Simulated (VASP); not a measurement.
SnO2, 6 atoms in the cell. It takes space group Pnnm (No. 58, orthorhombic). The conventional cell has a = 4.602 Å, b = 4.608 Å, c = 3.154 Å, α = 90.00°, β = 90.00°, γ = 90.00°. Sn (site symmetry 2/m) has 6 O at 1.99 to 2.02 Å within 2.6 Å. Within 2.6 Å of O (site symmetry m) lie 3 Sn at 1.99 to 2.02 Å and 1 O at 2.53 Å. 

* Program: VASP 6.6.1
* Task: single point
* Functional: LDA
* Potentials or basis: VASP PAW LDA potentials, release 64 (Sn_d, O)
* Cutoff: 520 eV
* k mesh: 6 × 6 × 8
* Occupations: gaussian, width 0.02 eV
* Spin: no spin polarisation
* Dipole correction: no
* Further INCAR settings: ALGO = Normal; EDIFF = 1e-06; NBANDS = 35

Potentials or basis: VASP PAW LDA potentials, release 64 (Sn_d, O).

Launch:

```sh
$ cat potpaw_LDA.64/Sn_d/POTCAR potpaw_LDA.64/O/POTCAR > POTCAR
$ mpirun -np 1 vasp_std > vasp.out
```

Hardware: 1 thread of Intel(R) Xeon(R) Platinum 8259CL CPU @ 2.50GHz (Skylake/Cascade Lake) (shared host).

Problem. How long does it take, and how much memory?

Solution. It took 2.1 min on 1 thread of Intel(R) Xeon(R) Platinum 8259CL CPU @ 2.50GHz (Skylake/Cascade Lake), with other jobs on the host, peak memory 0.25 GiB. Counts: scf iterations 14, k points 80.
